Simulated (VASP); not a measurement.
A run of VASP 6.6.1 is set up as follows.

File INCAR:

```
PREC = Accurate
ENCUT = 500
EDIFF = 1E-7
ISMEAR = 1
SIGMA = 0.1
LREAL = F
LASPH = T
NELM = 120
ALGO = Normal
ISIF = 3
LWAVE = F
LCHARG = F
GGA = PE
IBRION = 2
NSW = 80
EDIFFG = -0.005
GGA_COMPAT = F
NELMIN = 4
```

KPOINTS

```
Automatic mesh
0
Gamma
  17 17 17
```

POSCAR

```
Si2Mo
1.0
   -1.6021323000      1.6021323000      3.9080960000
    1.6021323000     -1.6021323000      3.9080960000
    1.6021323000      1.6021323000     -3.9080960000
Si Mo
2 1
Direct
    0.6645706300      0.6645706300      0.0000000000
    0.3354293700      0.3354293700      0.0000000000
    0.0000000000      0.0000000000      0.0000000000
```

Potentials or basis: VASP PAW PBE potentials, release 64 (Si, Mo_sv).

Run with:

```bash
$ cat potpaw_PBE.64/Si/POTCAR potpaw_PBE.64/Mo_sv/POTCAR > POTCAR
$ mpirun -np 1 vasp_std > vasp.out
```

**Question.** What does it give for the space group after relaxing (to 0.1 Å)?

**Answer.** I4/mmm (No. 139).

**Question.** Estimate the relaxed cell.

**Answer.** a = 4.548 Å, b = 4.548 Å, c = 4.548 Å, α = 138.56°, β = 138.56°, γ = 60.04°.

**Question.** Predict the relaxed volume.

**Answer.** 13.59 Å³/atom.

Final structure:
```
Si Mo
1.0
    -1.60889    1.60889    3.93749
     1.60889   -1.60889    3.93749
     1.60889    1.60889   -3.93749
Si Mo
2 1
Cartesian
  0.0000 0.0000 5.2361
  0.0000 0.0000 2.6389
  0.0000 0.0000 0.0000
```

The PBE cell relaxation behind this (3 atoms in its input) needed 13 min on one MPI rank of Intel Xeon 6975P-C (Granite Rapids). The host was shared with other jobs, which can slow a run.
